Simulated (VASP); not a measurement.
The system is Ba.

```
Ba
1.0
     6.62485    0.00000    0.00000
    -3.31242    5.73729    0.00000
     0.00000    0.00000    6.74664
Ba
4
Direct
  0.00000 0.00000 0.25000
  0.00000 0.00000 0.75000
  0.33333 0.66667 0.75000
  0.66667 0.33333 0.25000
```

This isn't the form of Ba at room conditions, which is bcc.

```yaml
Program: VASP 6.6.1
Task: relaxation of cell and atoms
Functional: PBE
Potentials_or_basis: VASP PAW PBE potentials, release 64 (Ba_sv)
Cutoff: 600 eV
k_mesh: 3 × 3 × 4
Occupations: gaussian, width 0.1 eV
Spin: no spin polarisation
```

At the start: pressure 0.2 GPa; volume 64.11 Å³/atom.

**Question.** Where does the relaxation end?

**Answer.** Over 3 steps the energy falls by 2.8 meV/atom and the volume is 66.39 Å³/atom (+3.6 %); space group P6_3/mmc (No. 194, to 0.1 Å) before and after.

The path:
```tsv
step	energy change (eV)	largest force (eV/Å)	pressure (GPa)	volume (Å³)
1	0.0000	0.0000	0.24	256.43
2	-0.0062	0.0000	0.16	260.02
3	-0.0112	0.0000	0.05	265.58
```

Final structure:
```cif
data_structure
_symmetry_space_group_name_H-M 'P 1'
_symmetry_Int_Tables_number 1
_cell_length_a 6.7366
_cell_length_b 6.7366
_cell_length_c 6.7574
_cell_angle_alpha 90.000
_cell_angle_beta 90.000
_cell_angle_gamma 120.000
_cell_volume 265.58
loop_
_atom_site_label
_atom_site_type_symbol
_atom_site_fract_x
_atom_site_fract_y
_atom_site_fract_z
_atom_site_occupancy
Ba1 Ba 0.00000 0.00000 0.25000 1
Ba2 Ba 0.00000 0.00000 0.75000 1
Ba3 Ba 0.33333 0.66667 0.75000 1
Ba4 Ba 0.66667 0.33333 0.25000 1
```

Caveat: the k points lie up to 0.36 Å⁻¹ apart in the final cell, too coarse for converged energies and pressures of a metal.

The PBE cell relaxation behind this (4 atoms in its input) took 5 min on one MPI rank of Intel Xeon 8259CL. Launch command: `mpirun -np 1 vasp_std > vasp.out`. The host was shared with other jobs, which can slow a run.
